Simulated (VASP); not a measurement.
# GaN (F-43m) in VASP: single point with PBEsol

Aim: the single point of GaN with PBEsol.

Program: VASP 6.6.1. These are calculated values, not measurements. Logs are shortened: lines on timing, memory, paths and dates and some standing lists are left out, and cuts for length are marked.

**1. The cell of the first run**

It takes space group F-43m (No. 216, cubic). The conventional cell has a = 4.453 Å, b = 4.453 Å, c = 4.453 Å, α = 90.00°, β = 90.00°, γ = 90.00°. Within 2.6 Å of Ga (site symmetry -43m) lie 4 N at 1.93 Å. N (site symmetry -43m) has 4 Ga at 1.93 Å within 2.6 Å.

**2. Single point, PBEsol, non-collinear spin, zero start, spin-orbit coupling**

INCAR

```
SYSTEM = GaN
  ALGO = Normal
  EDIFF = 1E-6
  ENCUT = 600
  GGA = PS
  GGA_COMPAT = .False.
  ISIF = 2
  ISMEAR = 0
  LASPH = .True.
  LCHARG = .True.
  LORBIT = 11
  LORBMOM = .True.
  LREAL = .False.
  LSORBIT = .True.
  LVHAR = .True.
  LWAVE = .False.
  MAGMOM = 0 0 0 0 0 0
  NBANDS = 30
  NELM = 200
  PREC = Accurate
  SIGMA = 0.01
```

KPOINTS

```
k-points
0
Gamma
  10 10 10
  0 0 0
```

POSCAR

```
GaN
1.0
    0.0000000000      2.2266594371      2.2266594371
    2.2266594371      0.0000000000      2.2266594371
    2.2266594371      2.2266594371      0.0000000000
Ga N
1 1
Direct
    0.0000000000      0.0000000000      0.0000000000
    0.2500000000      0.2500000000      0.2500000000
```

Potentials or basis: VASP PAW PBE potentials, release 64 (Ga_d, N).

Run with:

```bash
cat potpaw_PBE.64/Ga_d/POTCAR potpaw_PBE.64/N/POTCAR > POTCAR
mpirun -np 1 vasp_ncl > vasp.out
```

OUTCAR:

```text
SYSTEM = GaN
   EDIFF = 1E-6
   ENCUT = 600
   GGA = PS
   ISIF = 2
   ISMEAR = 0
   LASPH = .True.
   LORBIT = 11
   LREAL = .False.
   LSORBIT = .True.
   NELM = 200
   PREC = Accurate

 ion  position               nearest neighbor table
   1  0.000  0.000  0.000-   2 1.93   2 1.93   2 1.93   2 1.93
   2  0.250  0.250  0.250-   1 1.93   1 1.93   1 1.93   1 1.93

  LATTYP: Found a face centered cubic cell.
 ALAT       =     4.4533188742

  Lattice vectors:

 A1 = (   0.0000000000,   2.2266594371,   2.2266594371)
 A2 = (   2.2266594371,   0.0000000000,   2.2266594371)
 A3 = (   2.2266594371,   2.2266594371,   0.0000000000)

Analysis of symmetry for initial positions (statically):
=====================================================================
 Subroutine PRICEL returns:
 Original cell was already a primitive cell.

 Routine SETGRP: Setting up the symmetry group for a
 face centered cubic supercell.

 Subroutine GETGRP returns: Found 24 space group operations
 (whereof 24 operations were pure point group operations)
 out of a pool of 48 trial point group operations.

The static configuration has the point symmetry T_d .

Analysis of symmetry for dynamics (positions and initial velocities):
=====================================================================
 Subroutine PRICEL returns:
 Original cell was already a primitive cell.

 Routine SETGRP: Setting up the symmetry group for a
 face centered cubic supercell.

 Subroutine GETGRP returns: Found 24 space group operations
 (whereof 24 operations were pure point group operations)
 out of a pool of 48 trial point group operations.

The dynamic configuration has the point symmetry T_d .

Analysis of structural, dynamic, and magnetic symmetry:
=====================================================================
 Subroutine PRICEL returns:
 Original cell was already a primitive cell.

 Routine SETGRP: Setting up the symmetry group for a
 face centered cubic supercell.

 Subroutine GETGRP returns: Found 24 space group operations
 (whereof 24 operations were pure point group operations)
 out of a pool of 48 trial point group operations.

The overall configuration has the point symmetry T_d .

 Subroutine INISYM returns: Found 24 space group operations
 (whereof 24 operations are pure point group operations),
 and found     1 'primitive' translations

----------------------------------------------------------------------------------------

                                     Primitive cell

[... 967 lines left out ...]
    total drift:                                0.000000      0.000000      0.000000

  FREE ENERGIE OF THE ION-ELECTRON SYSTEM (eV)
  ---------------------------------------------------
  free  energy   TOTEN  =       -13.1181148950 eV

  energy  without entropy=      -13.1181148950  energy(sigma->0) =      -13.11811489

 orbital moment (x)

 # of ion     p       d       tot
 ----------------------------------------
  1        -0.000  -0.000  -0.000
  2         0.000   0.000   0.000
 ----------------------------------------
            0.000  -0.000   0.000

 orbital moment (y)

 # of ion     p       d       tot
 ----------------------------------------
  1         0.000  -0.000   0.000
  2         0.000   0.000   0.000
 ----------------------------------------
            0.000  -0.000   0.000

 orbital moment (z)

 # of ion     p       d       tot
 ----------------------------------------
  1         0.000   0.000   0.000
  2        -0.000   0.000  -0.000
 ----------------------------------------
            0.000   0.000   0.000

 Spin-Orbit-Coupling matrix elements

 Ion:    1  E_soc:     -0.0110928
 l=   1
     0.0000000    -0.0010150    -0.0010150
    -0.0010150     0.0000000    -0.0010150
    -0.0010150    -0.0010150     0.0000000
 l=   2
     0.0000000    -0.0001745     0.0000000    -0.0001745    -0.0006593
    -0.0001745     0.0000000    -0.0004945    -0.0001745    -0.0001648
     0.0000000    -0.0004945     0.0000000    -0.0004945     0.0000000
    -0.0001745    -0.0001745    -0.0004945     0.0000000    -0.0001648
    -0.0006593    -0.0001648     0.0000000    -0.0001648     0.0000000
 l=   3
     0.0000000     0.0000000     0.0000000     0.0000000     0.0000000     0.0000000     0.0000000
     0.0000000     0.0000000     0.0000000     0.0000000     0.0000000     0.0000000     0.0000000
     0.0000000     0.0000000     0.0000000     0.0000000     0.0000000     0.0000000     0.0000000
     0.0000000     0.0000000     0.0000000     0.0000000     0.0000000     0.0000000     0.0000000
     0.0000000     0.0000000     0.0000000     0.0000000     0.0000000     0.0000000     0.0000000
     0.0000000     0.0000000     0.0000000     0.0000000     0.0000000     0.0000000     0.0000000
     0.0000000     0.0000000     0.0000000     0.0000000     0.0000000     0.0000000     0.0000000

 Ion:    2  E_soc:     -0.0000969
 l=   1
     0.0000000    -0.0000161    -0.0000161
    -0.0000161     0.0000000    -0.0000161
    -0.0000161    -0.0000161     0.0000000
 l=   2
     0.0000000     0.0000000     0.0000000     0.0000000     0.0000000
     0.0000000     0.0000000     0.0000000     0.0000000     0.0000000
     0.0000000     0.0000000     0.0000000     0.0000000     0.0000000
     0.0000000     0.0000000     0.0000000     0.0000000     0.0000000
     0.0000000     0.0000000     0.0000000     0.0000000     0.0000000
 l=   3
     0.0000000     0.0000000     0.0000000     0.0000000     0.0000000     0.0000000     0.0000000
     0.0000000     0.0000000     0.0000000     0.0000000     0.0000000     0.0000000     0.0000000
     0.0000000     0.0000000     0.0000000     0.0000000     0.0000000     0.0000000     0.0000000
     0.0000000     0.0000000     0.0000000     0.0000000     0.0000000     0.0000000     0.0000000
     0.0000000     0.0000000     0.0000000     0.0000000     0.0000000     0.0000000     0.0000000
     0.0000000     0.0000000     0.0000000     0.0000000     0.0000000     0.0000000     0.0000000
     0.0000000     0.0000000     0.0000000     0.0000000     0.0000000     0.0000000     0.0000000

 total charge

# of ion       s       p       d       tot
------------------------------------------
    1        0.799   0.948  10.202  11.949
    2        1.214   2.524   0.000   3.738
--------------------------------------------------
tot          2.013   3.472  10.202  15.687

 magnetization (x)

# of ion       s       p       d       tot
------------------------------------------
    1        0.000  -0.000   0.000  -0.000
    2        0.000   0.000   0.000   0.000
--------------------------------------------------
tot          0.000  -0.000   0.000  -0.000

 magnetization (y)

# of ion       s       p       d       tot
------------------------------------------
    1        0.000  -0.000  -0.000  -0.000
    2        0.000   0.000   0.000   0.000
--------------------------------------------------
tot          0.000  -0.000  -0.000  -0.000

 magnetization (z)

# of ion       s       p       d       tot
------------------------------------------
    1       -0.000  -0.000  -0.000  -0.000
    2        0.000   0.000   0.000   0.000
--------------------------------------------------
tot          0.000   0.000  -0.000   0.000
```

OSZICAR:

```text
N       E                     dE             d eps       ncg     rms          rms(c)
DAV:   1     0.148478880624E+03    0.14848E+03   -0.93095E+03  5360   0.242E+03
DAV:   2     0.576252014635E+01   -0.14272E+03   -0.13134E+03  4486   0.513E+02
DAV:   3    -0.142908274423E+02   -0.20053E+02   -0.19675E+02  5020   0.140E+02
DAV:   4    -0.149745500352E+02   -0.68372E+00   -0.68219E+00  4940   0.282E+01
DAV:   5    -0.149877453691E+02   -0.13195E-01   -0.13194E-01  5178   0.395E+00    0.732E+00
DAV:   6    -0.131221956041E+02    0.18655E+01   -0.31462E+00  7294   0.438E+01    0.231E+00
DAV:   7    -0.131391321717E+02   -0.16937E-01   -0.53723E-01  4704   0.732E+00    0.179E+00
DAV:   8    -0.131297901740E+02    0.93420E-02   -0.80695E-02  7124   0.422E+00    0.107E+00
DAV:   9    -0.131177552198E+02    0.12035E-01   -0.25596E-02  6838   0.364E+00    0.228E-01
DAV:  10    -0.131181700906E+02   -0.41487E-03   -0.27691E-03  5236   0.619E-01    0.143E-01
DAV:  11    -0.131181162001E+02    0.53891E-04   -0.22137E-04  6364   0.410E-01    0.576E-02
DAV:  12    -0.131181176018E+02   -0.14017E-05   -0.36277E-05  4926   0.561E-02    0.453E-02
DAV:  13    -0.131181167807E+02    0.82106E-06   -0.19382E-05  6236   0.597E-02    0.158E-02
DAV:  14    -0.131181147980E+02    0.19827E-05   -0.49624E-06  5400   0.407E-02    0.293E-03
DAV:  15    -0.131181148950E+02   -0.96958E-07   -0.80610E-07  3186   0.900E-03
   1 F= -.13118115E+02 E0= -.13118115E+02  d E =-.111653E-24  mag=    -0.0000    -0.0000    -0.0000
```

stdout:

```text
POSCAR found type information on POSCAR GaN
 POSCAR found :  2 types and       2 ions
 scaLAPACK will be used
 -----------------------------------------------------------------------------
|                                                                             |
|                                                                             |
|     You enforced a specific xc type in the INCAR file but a different       |
|     I HOPE YOU KNOW WHAT YOU ARE DOING!                                     |
|                                                                             |
 -----------------------------------------------------------------------------

 LDA part: xc-table for (Slater+PW92), standard interpolation
 POSCAR, INCAR and KPOINTS ok, starting setup
 FFT: planning ... GRIDC
 FFT: planning ... GRID_SOFT
 FFT: planning ... GRID
 WAVECAR not read
 entering main loop
```

It took 2.8 min on 1 thread of AMD EPYC 7R43 (Zen 3), shared host; peak memory 0.26 GiB.

Results:

| Property | Result |
| --- | --- |
| Free energy | -13.1181 eV |
| Pressure | 5.6 GPa |
| Net moment | 0.00 μB per cell |
| Valence electrons inside the program's atomic spheres | Ga 11.95; N 3.74 |

Moments on the atoms (μB; x, y, z):
```
Ga  0.00 0.00 0.00
N   0.00 0.00 0.00
```

Caveat: the cell stands under pressure; the PAW data sets were made with another functional, which shifts forces and pressure a little.
